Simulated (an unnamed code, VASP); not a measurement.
# ZrS2 in VASP and in the unnamed code

```xyz
9
Lattice="0.0000 6.3193 0.0000 -5.4727 -3.1596 0.0000 0.0000 0.0000 25.8251" Properties=species:S:1:pos:R:3 pbc="T T T"
S    -0.2606    1.3541   14.9787
S    -2.0848    4.5138   14.9678
S    -3.9091    1.3541   15.1295
S    -3.9010    3.4610   17.9779
S    -0.2650    3.4673   17.9779
S    -2.0885    0.2938   17.9779
Zr   -0.2546    5.5898   16.5370
Zr   -2.0681    2.3908   16.5370
Zr   -3.9318   -0.7585   16.5370
```

Alike in both runs: task single point; functional PBE; dispersion D3(BJ); k mesh 9 × 9 × 1; occupations gaussian, width 0.04 eV; no spin polarisation.

|  | VASP | unnamed code |
| --- | --- | --- |
| version | VASP 6.6.1 | unnamed code |
| potentials or method | VASP PAW PBE potentials, release 64 (S, Zr_sv), cutoff 400 eV | scalar-relativistic, plane waves, PAW |
| valence electrons in the cell | 72 | 72 |

```csv
,VASP,unnamed code,unnamed code less VASP
gap on the k mesh at the Fermi level (eV),1.06,1.06,+0.003
least direct gap on the mesh (eV),1.57,1.57,-0.003
rms of the force components (eV/Å),0.332,0.332,0.0000
```

Time and hardware:

|  | VASP | unnamed code |
| --- | --- | --- |
| wall time | not given | 29 s |
| run on | 1 core | 8 threads |
| processor | Intel Xeon 6975P-C (Granite Rapids) | Intel Xeon at 2.5 GHz (Skylake/Cascade Lake) |
| launch command | `mpirun -np 1 vasp_std > vasp.out` | `dft run input.yaml --threads 8 --pin off --max-ram 24576MiB --backend cpu --events-out ev --progress --plain --runs-dir out` |

Each run was timed once on a host shared with other jobs, which can slow it. A run may also have computed things that aren't shown. The unnamed code was a development build. These times show the scale of the cost.
